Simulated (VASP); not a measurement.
Write the native input for VASP 6.6.1 that does the following.

| Property | Result |
| --- | --- |
| Task | relaxation of cell and atoms |
| Functional | PBE |
| Potentials or basis | VASP PAW PBE potentials, release 64 (Nd_3, Sc_sv, Cl), 4f in core |
| Cutoff | 500 eV |
| k mesh | 6 × 6 × 4 |
| Occupations | gaussian, width 0.1 eV |
| Spin | no spin polarisation |
| Dipole correction | no |
| Further INCAR settings | ALGO = Normal; EDIFF = 1e-07; IBRION = 2; EDIFFG = -0.01; NSW = 100; ISIF = 3 |

The structure of Nd2ScCl2 lies in POSCAR:

```
Nd2ScCl2
1.0
    5.9652684536      0.0000000000      0.0000000000
    0.0000000000      5.9652684536      0.0000000000
    0.0000000000      0.0000000000      8.8936224176
Nd Sc Cl
2 1 2
Direct
    0.0000000000      0.5000000000      0.0000000000
    0.5000000000      0.0000000000      0.0000000000
    0.5000000000      0.5000000000      0.0000000000
    0.5000000000      0.5000000000      0.7313864670
    0.5000000000      0.5000000000      0.2686135330
```

The cell was generated, and may not be a known phase.

These files were run (other wordings do the same):

INCAR

```
PREC = Accurate ; ENCUT = 500
EDIFF = 1E-7 ; ISMEAR = 0
SIGMA = 0.1 ; LREAL = False
LASPH = True ; NELM = 200
ALGO = Normal ; ISIF = 3
LWAVE = False ; LCHARG = False
GGA = PE ; IBRION = 2
NSW = 100 ; EDIFFG = -0.01
GGA_COMPAT = False ; NELMIN = 4
LMAXMIX = 6
```

KPOINTS

```
Automatic mesh
0
Gamma
  6 6 4
```

Potentials or basis: VASP PAW PBE potentials, release 64 (Nd_3, Sc_sv, Cl), 4f in core.

Run with:

```console
$ cat potpaw_PBE.64/Nd_3/POTCAR potpaw_PBE.64/Sc_sv/POTCAR potpaw_PBE.64/Cl/POTCAR > POTCAR
$ mpirun -np 1 vasp_std > vasp.out
```

Results of the run:

```yaml
Relaxed_volume: 62.85 Å³/atom
Relaxed_cell: a = 5.941 Å, b = 5.941 Å, c = 8.904 Å, α = 90.00°, β = 90.00°, γ = 90.00°
Space_group_after_relaxing_to_0.1_Å: P4/mmm (No. 123)
Energy_gained_by_relaxing: 0.2 meV/atom
Ionic_steps: 4
Pressure_after_relaxing: 0.0 GPa
Band_gap_on_the_k_mesh: zero (an odd number of electrons rules out a gap without spin polarisation)
```

Caveat: spin-orbit coupling is left out, which moves the levels of the heavy elements; this functional lacks dispersion, which binds layers or chains, so the pressure and a relaxed spacing across them are unreliable; the 4f electrons are frozen in the core, so they carry no moment and show no levels; an odd number of electrons without spin polarisation forces a metal; a magnetic or distorted state may lie lower; the run has no spin polarisation.

Wall time 30 min on 1 thread of Intel(R) Xeon(R) Platinum 8259CL CPU @ 2.50GHz (Skylake/Cascade Lake) (shared host), peak memory 0.61 GiB.
